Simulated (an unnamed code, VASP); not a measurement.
**Al10Ni4Pd4RuPt: VASP beside the unnamed code**

```
Al Ni Ru Pd Pt
1.0
     0.00000   -5.95723    0.00000
     5.98229    0.00000    3.03575
    -2.99536    0.00000    6.07959
Al Ni Ru Pd Pt
10 4 1 4 1
Direct
  0.25776 0.29573 0.08809
  0.26424 0.49606 0.51890
  0.26183 0.68794 0.88990
  0.74570 0.29573 0.08809
  0.73922 0.49606 0.51890
  0.74163 0.68794 0.88990
  0.26610 0.91252 0.30648
  0.26446 0.10489 0.69640
  0.73736 0.91252 0.30648
  0.73900 0.10489 0.69640
  0.50173 0.21204 0.38269
  0.50173 0.38784 0.80325
  0.00173 0.40067 0.80508
  0.50173 0.80405 0.60758
  0.50173 0.99169 0.99766
  0.00173 0.99149 0.99798
  0.00173 0.21274 0.40696
  0.50173 0.60239 0.21264
  0.00173 0.59398 0.19155
  0.00173 0.79726 0.58720
```

Alike in both runs: functional PBE; k mesh 4 × 3 × 3; occupations gaussian, width 0.1 eV; no spin polarisation.

The unnamed code relaxed the structure, and its values are those at the end. VASP's run is a single point on that final structure, the one shown.

|  | VASP | unnamed code |
| --- | --- | --- |
| version | VASP 6.6.1 | unnamed code |
| potentials or method | VASP PAW PBE potentials, release 64 (Al, Ni, Ru_pv, Pd, Pt) | scalar-relativistic, plane waves, PAW |
| plane-wave cutoff (eV) | 600 | 420 |
| valence electrons in the cell | 134 | 208 |

|  | VASP | unnamed code | unnamed code less VASP |
| --- | --- | --- | --- |
| gap on the k mesh at the Fermi level (eV) | none | none | - |
| pressure (GPa) | 0.0 | 0.0 | +0.02 |
| rms of the force components (eV/Å) | 0.004 | 0.003 | -0.0014 |

A gap of «none» marks a metal or a gap that the smearing closes. VASP's potentials hold 134 valence electrons a cell and the unnamed code's 208, so a difference there can come from the potentials and not from the codes.

Spin-orbit coupling is off throughout.

How long it took:

- unnamed code: 179 s of wall time on 4 threads of an Arm Neoverse V1, started by `dft run input.yaml --threads 4 --pin off --max-ram 9216MiB --backend cpu --events-out ev --progress --plain --runs-dir out`.

Each time is that of a single run on a host shared with other jobs, which can slow it. The unnamed code's time covers its whole relaxation, of 6 steps. The unnamed code was a development build.
